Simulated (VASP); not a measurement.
Write the native input for VASP 6.6.1 that does the following.

```yaml
Task: single point
Functional: PBE-based screened hybrid with 5 % exact exchange
Potentials_or_basis: VASP PAW PBE potentials, release 64 (Pb_d, S)
Cutoff: 520 eV
k_mesh: 4 × 4 × 4
Occupations: gaussian, width 0.01 eV
Spin: no spin polarisation
Dipole_correction: no
Grid_for_exact_exchange_PRECFOCK: Normal
Share_of_exact_exchange: 0.05
Further_INCAR_settings: ALGO = Normal; EDIFF = 1e-07; NBANDS = 17
Screening_parameter: 0.5 1/Å
```

PbS:

```
Pb S
1.0
     0.00000    2.97057    2.97057
     2.97057    0.00000    2.97057
     2.97057    2.97057    0.00000
Pb S
1 1
Direct
  0.00000 0.00000 0.00000
  0.50000 0.50000 0.50000
```

These files were run (other wordings do the same):

POSCAR

```
PbS
1.0
    0.0000000000      2.9705683269      2.9705683269
    2.9705683269      0.0000000000      2.9705683269
    2.9705683269      2.9705683269      0.0000000000
Pb S
1 1
Direct
    0.0000000000      0.0000000000      0.0000000000
    0.5000000000      0.5000000000      0.5000000000
```

INCAR.step1

```
PREC = Accurate ; ENCUT = 520
EDIFF = 1E-5 ; ISMEAR = 0
SIGMA = 0.01 ; LREAL = F
LASPH = T ; NELM = 80
ALGO = Normal ; ISIF = 2
LWAVE = T ; GGA = PE
NBANDS = 17
```

INCAR.step2

```
PREC = Accurate ; ENCUT = 520
EDIFF = 1E-7 ; ISMEAR = 0
SIGMA = 0.01 ; LREAL = F
LASPH = T ; NELM = 80
ALGO = Normal ; ISIF = 2
LWAVE = F ; LCHARG = T
GGA = PE ; LHFCALC = T
AEXX = 0.05 ; HFSCREEN = 0.5
PRECFOCK = Normal ; LELF = T
LVHAR = T ; ISTART = 1
NBANDS = 17
```

KPOINTS

```
regular mesh
0
Gamma
  4 4 4
```

Potentials or basis: VASP PAW PBE potentials, release 64 (Pb_d, S).

Command:

```console
$ cat potpaw_PBE.64/Pb_d/POTCAR potpaw_PBE.64/S/POTCAR > POTCAR
$ cp INCAR.step1 INCAR
$ mpirun -np 1 vasp_std > vasp.out
$ cp INCAR.step2 INCAR
$ mpirun -np 1 vasp_std > vasp.out
```

Results of the run:

The pressure is 1.8 GPa and the band gap on the k mesh is 0.41 eV.

Caveat: the k points lie up to 0.46 Å⁻¹ apart; the PAW data sets were made with another functional, which shifts forces and pressure a little; spin-orbit coupling is left out, which moves the levels of the heavy elements.

It took 6.7 min on 1 thread of Intel(R) Xeon(R) Platinum 8259CL CPU @ 2.50GHz (Skylake/Cascade Lake), with other jobs on the host, peak memory 0.29 GiB.
